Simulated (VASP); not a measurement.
# MgCrNF6 (a cell with a defect) in VASP: single point with PBE+U

Aim: the single point of MgCrNF6 (a cell with a defect) with PBE+U.

Everything below comes from runs of VASP 6.6.1. Logs are shortened: lines on timing, memory, paths and dates and some standing lists are left out, and cuts for length are marked.

### 1 The cell of the first run

The cell holds a defect, 9 atoms: a = 5.312 Å, b = 5.476 Å, c = 5.492 Å, α = 119.09°, β = 88.29°, γ = 121.37°.

### 2 Single point, PBE+U, collinear spin, ferromagnetic start

The input, INCAR:

```
SYSTEM = MgCrNF6
  PREC = Accurate
  ENCUT = 520
  EDIFF = 1E-6
  ISMEAR = -1
  SIGMA = 0.1
  LREAL = .FALSE.
  LASPH = .TRUE.
  NELM = 150
  ALGO = Normal
  ISIF = 2
  LWAVE = .FALSE.
  LCHARG = .TRUE.
  ISPIN = 2
  MAGMOM = 3 0 0 0 0 0 0 0 0
  LORBIT = 11
  LMAXMIX = 4
  LDAU = .TRUE.
  LDAUTYPE = 1
  LDAUL = 2 -1 -1 -1
  LDAUU = 5.88 0 0 0
  LDAUJ = 0.96 0 0 0
  LDAUPRINT = 1
  GGA = PE
  LELF = .TRUE.
  LVHAR = .TRUE.
  NBANDS = 44
  ISYM = 0
```

The input, KPOINTS:

```
Automatic mesh
0
Gamma
  4 5 4
  0.5 0.5 0.5
```

The input, POSCAR:

```
MgCrNF6
1.0
    5.3108080000     -0.1116160000      0.0205160000
   -2.7520660000      4.7344460000      0.0346970000
    0.0820970000     -3.0744180000      4.5498930000
Cr F Mg N
1 6 1 1
Direct
    0.9995280000      0.9803500000      0.0135600000
    0.2572080000      0.9474870000      0.8060080000
    0.8772060000      0.0940440000      0.7501070000
    0.6633430000      0.5373480000      0.7884900000
    0.7576170000      0.1239330000      0.2374710000
    0.1475470000      0.8930720000      0.2386740000
    0.3575530000      0.5141310000      0.2489340000
    0.4979550000      0.0313600000      0.5073420000
    0.6819380000      0.3644910000      0.1000290000
```

Potentials or basis: VASP PAW PBE potentials, release 64 (Cr_pv, F, Mg, N).

Run with:

```console
$ cat potpaw_PBE.64/Cr_pv/POTCAR potpaw_PBE.64/F/POTCAR potpaw_PBE.64/Mg/POTCAR potpaw_PBE.64/N/POTCAR > POTCAR
$ mpirun -np 1 vasp_std > vasp.out
```

OUTCAR:

```text
SYSTEM = MgCrNF6
   PREC = Accurate
   ENCUT = 520
   EDIFF = 1E-6
   ISMEAR = -1
   LREAL = .FALSE.
   LASPH = .TRUE.
   NELM = 150
   ISIF = 2
   ISPIN = 2
   LORBIT = 11
   GGA = PE
   ISYM = 0

 ion  position               nearest neighbor table
   1  1.000  0.980  0.014-   2 1.78   4 1.82   6 1.84   5 1.95   3 2.06   7 2.13
   2  0.257  0.947  0.806-   1 1.78   8 2.13
   3  0.877  0.094  0.750-   1 2.06   8 2.22
   4  0.663  0.537  0.788-   1 1.82   8 2.05
   5  0.758  0.124  0.237-   1 1.95   8 2.06
   6  0.148  0.893  0.239-   1 1.84   8 1.96
   7  0.358  0.514  0.249-   1 2.13   8 2.13
   8  0.498  0.031  0.507-   6 1.96   4 2.05   5 2.06   2 2.13   7 2.13   3 2.22
   9  0.682  0.364  0.100-

IMPORTANT INFORMATION: All symmetrisations will be switched off!
NOSYMM: (Re-)initialisation of all symmetry stuff for point group C_1.

----------------------------------------------------------------------------------------

                                     Primitive cell

  volume of cell :     113.7355

  direct lattice vectors                    reciprocal lattice vectors
     5.310808000 -0.111616000  0.020516000     0.190335434  0.110119130  0.070974475
    -2.752066000  4.734446000  0.034697000     0.003910530  0.212439597  0.143477457
     0.082097000 -3.074418000  4.549893000    -0.000888066 -0.002116582  0.218371212

  length of vectors
     5.312020393  5.476317200  5.491840517     0.231065307  0.256381854  0.218383275

  position of ions in fractional coordinates (direct lattice)
     0.999528000  0.980350000  0.013560000
     0.257208000  0.947487000  0.806008000
     0.877206000  0.094044000  0.750107000
     0.663343000  0.537348000  0.788490000
     0.757617000  0.123933000  0.237471000
     0.147547000  0.893072000  0.238674000
     0.357553000  0.514131000  0.248934000
     0.497955000  0.031360000  0.507342000
     0.681938000  0.364491000  0.100029000

  ion indices of the primitive-cell ions
   primitive index   ion index
                 1           1
                 2           2
                 3           3
                 4           4
                 5           5
                 6           6
                 7           7
                 8           8
                 9           9

----------------------------------------------------------------------------------------

 KPOINTS: Automatic mesh

Automatic generation of k-mesh.
 Grid dimensions read from file:
 generate k-points for:    4    5    4

 Generating k-lattice:

  Cartesian coordinates                     Fractional coordinates (reciprocal lattice)
     0.047583858  0.027529783  0.017743619     0.250000000 -0.000000000  0.000000000
     0.000782106  0.042487919  0.028695491    -0.000000000  0.200000000  0.000000000
    -0.000222017 -0.000529145  0.054592803    -0.000000000  0.000000000  0.250000000

  Length of vectors
     0.057766327  0.051276371  0.054595819

  Shift w.r.t. Gamma in fractional coordinates (k-lattice)
     0.500000000  0.500000000  0.500000000

 Subroutine IBZKPT returns following result:
 ===========================================

 Found     40 irreducible k-points:

 Following reciprocal coordinates:
            Coordinates               Weight
  0.125000  0.100000  0.125000      2.000000
  0.375000  0.100000  0.125000      2.000000
 -0.375000  0.100000  0.125000      2.000000
 -0.125000  0.100000  0.125000      2.000000
  0.125000  0.300000  0.125000      2.000000
  0.375000  0.300000  0.125000      2.000000
[... 16 lines left out ...]
 -0.375000  0.100000  0.375000      2.000000
 -0.125000  0.100000  0.375000      2.000000
 [... further k-points ...]
   k-points           NKPTS =     40   k-points in BZ     NKDIM =     40   number of bands    NBANDS=     44
   number of dos      NEDOS =    301   number of ions     NIONS =      9
[... 41 lines left out ...]
 LDA+U is selected, type is set to LDAUTYPE =  1
   angular momentum for each species LDAUL =     2   -1   -1   -1
   U (eV)           for each species LDAUU =   5.9  0.0  0.0  0.0
   J (eV)           for each species LDAUJ =   1.0  0.0  0.0  0.0
   GGA     = PE    functional components
   LHFCALC =     F    Hartree Fock is set to
   AEXX    =    0.0000 exact exchange contribution
   IVDW    =     0    specifies the selected vdW correction
   LEPSILON=     F    determine dielectric tensor
   LRPA    =     F    only Hartree local field effects (RPA)
 spin polarized calculation
  energy-cutoff  :      520.00
  volume of cell :      113.74
 maximum number of plane-waves:      3083
   NGX = 19   NGY = 21   NGZ = 21

 number of electron      61.0000009 magnetization       0.0575908

atom =   1  type =  1  l = 2

 onsite density matrix

spin component  1

  0.5915 -0.0877 -0.0957  0.2766  0.2715
 -0.0877  0.2051  0.0902 -0.0999 -0.1046
 -0.0957  0.0902  0.9140  0.0226  0.1705
  0.2766 -0.0999  0.0226  0.4165  0.1353
  0.2715 -0.1046  0.1705  0.1353  0.3278

spin component  2

  0.2705 -0.1349  0.0953 -0.1420 -0.2515
 -0.1349  0.3991 -0.1147  0.1284  0.2512
  0.0953 -0.1147  0.1126 -0.0563 -0.1579
 -0.1420  0.1284 -0.0563  0.2339  0.0868
 -0.2515  0.2512 -0.1579  0.0868  0.4982

 occupancies and eigenvectors

  o =  0.0506  v =  0.0000  0.0000  0.0000  0.0000  0.0000  0.2668 -0.0120  0.8320  0.2832  0.3952      0.0000  0.0000  0.0000  0.0000  0.0000  0.0000  0.0000  0.0000  0.0000  0.0000
  o =  0.0582  v =  0.0000  0.0000  0.0000  0.0000  0.0000  0.6569 -0.2636 -0.4886  0.4361  0.2646      0.0000  0.0000  0.0000  0.0000  0.0000  0.0000  0.0000  0.0000  0.0000  0.0000
  o =  0.0591  v =  0.4130 -0.5321  0.2399 -0.2343 -0.6586  0.0000  0.0000  0.0000  0.0000  0.0000      0.0000  0.0000  0.0000  0.0000  0.0000  0.0000  0.0000  0.0000  0.0000  0.0000
  o =  0.2064  v = -0.4156 -0.8067 -0.0484 -0.0934  0.4067  0.0000  0.0000  0.0000  0.0000  0.0000      0.0000  0.0000  0.0000  0.0000  0.0000  0.0000  0.0000  0.0000  0.0000  0.0000
  o =  0.2113  v =  0.0000  0.0000  0.0000  0.0000  0.0000 -0.5590 -0.6652  0.0229  0.4924 -0.0440      0.0000  0.0000  0.0000  0.0000  0.0000  0.0000  0.0000  0.0000  0.0000  0.0000
  o =  0.2348  v =  0.0000  0.0000  0.0000  0.0000  0.0000 -0.0452 -0.4792 -0.0552 -0.6432  0.5929      0.0000  0.0000  0.0000  0.0000  0.0000  0.0000  0.0000  0.0000  0.0000  0.0000
  o =  0.2451  v =  0.3599  0.1193 -0.0409 -0.8289  0.4093  0.0000  0.0000  0.0000  0.0000  0.0000      0.0000  0.0000  0.0000  0.0000  0.0000  0.0000  0.0000  0.0000  0.0000  0.0000
  o =  0.9594  v =  0.0000  0.0000  0.0000  0.0000  0.0000 -0.4274  0.5081 -0.2558  0.2710  0.6483      0.0000  0.0000  0.0000  0.0000  0.0000  0.0000  0.0000  0.0000  0.0000  0.0000
  o =  0.9691  v =  0.0356  0.0541  0.9498  0.1162  0.2833  0.0000  0.0000  0.0000  0.0000  0.0000      0.0000  0.0000  0.0000  0.0000  0.0000  0.0000  0.0000  0.0000  0.0000  0.0000
  o =  0.9751  v =  0.7252 -0.2211 -0.1907  0.4856  0.3912  0.0000  0.0000  0.0000  0.0000  0.0000      0.0000  0.0000  0.0000  0.0000  0.0000  0.0000  0.0000  0.0000  0.0000  0.0000

 number of electron      61.0000008 magnetization      -0.9999547

 Free energy of the ion-electron system (eV)
  ---------------------------------------------------
  ext. energy  EPLUGINS =         0.00000000
  ---------------------------------------------------
  free energy    TOTEN  =       -42.92274517 eV

  energy without entropy =      -42.88745518  energy(sigma->0) =      -42.90510017

 E-fermi :  -0.1529     XC(G=0):  -9.2251

 val. band max:       -0.3793264269   @ k =  -0.1250   0.1000   0.3750
 cond. band min:       0.0817421774   @ k =   0.3750   0.5000   0.1250
 fundamental gap:      0.4610686042
 Fermi energy:        -0.1528876485

 spin component 1

 k-point     1 :       0.1250    0.1000    0.1250
  band No.  band energies     occupation
      1     -44.1054      1.00000
      2     -43.3310      1.00000
      3     -43.0312      1.00000
      4     -23.0426      1.00000
      5     -22.6023      1.00000
      6     -22.4185      1.00000
[... 2153 lines left out ...]
     41      11.8393      0.00000
     42      11.9915      0.00000

 [... further k-points ...]

 [bands above 42 left out]

------------------------ aborting loop because EDIFF is reached ----------------------------------------

  FORCE on cell =-STRESS in cart. coord.  units (eV):
  Direction    XX          YY          ZZ          XY          YZ          ZX
  --------------------------------------------------------------------------------------
  -------------------------------------------------------------------------------------
  Total        3.8992984      0.5766978      3.2586422      3.5595259      0.7020103     -0.6661842
  in kB       54.9289133      8.1238673     45.9040724     50.1425825      9.8891284     -9.3844504
  external PRESSURE =      36.3189510 kB  Pullay stress =       0.0000000 kB

 VOLUME and BASIS-vectors are now :
 -----------------------------------------------------------------------------
  energy-cutoff  :      520.00
  volume of cell :      113.74
      direct lattice vectors                 reciprocal lattice vectors
     5.310808000 -0.111616000  0.020516000     0.190335434  0.110119130  0.070974475
    -2.752066000  4.734446000  0.034697000     0.003910530  0.212439597  0.143477457
     0.082097000 -3.074418000  4.549893000    -0.000888066 -0.002116582  0.218371212

 POSITION                                       TOTAL-FORCE (eV/Angst)
 -----------------------------------------------------------------------------------
      2.61143      4.48816      0.11622        -2.418714      3.698016      0.996074
     -1.17539      1.97911      3.70540         2.060101      0.123932     -2.846616
      4.46144     -1.95881      3.43417        -0.642273     -0.327974      0.188138
      2.10880      0.04586      3.61980        -0.293636     -1.679307     -1.439008
      3.70198     -0.22789      1.10031        -0.547351      0.038419      0.504939
     -1.65460      3.47795      1.11996         0.712212     -0.378734      1.255313
      0.50441      1.62889      1.15780         0.113227     -0.358911     -0.015821
      2.59989     -1.46689      2.31966         0.655531     -0.719259      0.172426
      2.62675      1.34202      0.48176         0.360901     -0.396181      1.184556
 -----------------------------------------------------------------------------------
    total drift:                               -0.000311     -0.000674      0.000239

  FREE ENERGIE OF THE ION-ELECTRON SYSTEM (eV)
  ---------------------------------------------------
  free  energy   TOTEN  =       -42.9227451704 eV

  energy  without entropy=      -42.8874551792  energy(sigma->0) =      -42.90510017

 total charge

# of ion       s       p       d       tot
------------------------------------------
    1        0.297   6.348   3.936  10.582
    2        1.745   4.379   0.000   6.124
    3        1.737   4.322   0.000   6.058
    4        1.739   4.380   0.000   6.119
    5        1.741   4.330   0.000   6.071
    6        1.738   4.400   0.000   6.138
    7        1.737   4.314   0.000   6.051
    8        0.100   0.115   0.053   0.268
    9        1.426   1.780   0.000   3.205
--------------------------------------------------
tot         12.259  34.367   3.989  50.615

 magnetization (x)

# of ion       s       p       d       tot
------------------------------------------
    1        0.010   0.005   0.939   0.954
    2       -0.006  -0.096   0.000  -0.102
    3       -0.001  -0.037   0.000  -0.038
    4       -0.001   0.013   0.000   0.012
    5       -0.002   0.011   0.000   0.009
    6       -0.002  -0.037   0.000  -0.040
    7       -0.001   0.000   0.000  -0.001
    8        0.000   0.000   0.000   0.001
    9       -0.024  -1.313   0.000  -1.337
--------------------------------------------------
tot         -0.028  -1.453   0.939  -0.542
```

Run time: 46 min. Hardware: 1 thread of Intel Xeon Platinum 8559C (Emerald Rapids), shared host; peak memory 0.55 GiB.

Results:

* Free energy: -42.9227 eV
* Pressure: 3.6 GPa
* Largest force: 4.530 eV/Å
* Band gap on the k mesh: 0.46 eV
* Net moment: -1.00 μB per cell
* Site moments: Cr +0.95; F -0.10, -0.04, +0.01, -0.00 (each value once); Mg +0.00; N -1.34 μB
* Valence electrons inside the program's atomic spheres: Cr 10.58; F 6.12, 6.06, 6.07, 6.14, 6.05 (each value once); Mg 0.27; N 3.21

Forces in eV/Å, atoms in the order of the input:
```
Cr  -2.419  3.698  0.996
F    2.060  0.124 -2.847
F   -0.642 -0.328  0.188
F   -0.294 -1.679 -1.439
F   -0.547  0.038  0.505
F    0.712 -0.379  1.255
F    0.113 -0.359 -0.016
Mg   0.656 -0.719  0.172
N    0.361 -0.396  1.185
```

Levels at points of the mesh, in eV from the valence-band top:
Spin up:
```tsv
k point	band 26	band 27	band 28	band 29	band 30	band 31	band 32	band 33	band 34	band 35
(0.12, 0.10, 0.12)	-1.90	-1.63	-1.55	-1.27	-1.02	1.83	2.32	2.74	4.38	4.74
```
Spin down:
| k point | band 28 | band 29 | band 30 | band 31 | band 32 | band 33 | band 34 | band 35 |
| --- | --- | --- | --- | --- | --- | --- | --- | --- |
| (0.12, 0.10, 0.12) | -1.49 | -1.07 | -0.46 | -0.08 | 0.60 | 4.26 | 4.92 | 5.26 |

Eigenvalues of the final occupation matrices:
| site | spin | trace | eigenvalues |
| --- | --- | --- | --- |
| site 1 d | 1 | 2.45 | 0.06 0.21 0.25 0.97 0.98 |
| site 1 d | 2 | 1.51 | 0.05 0.06 0.21 0.23 0.96 |

The state reached can hang on the start; a lower one may exist.
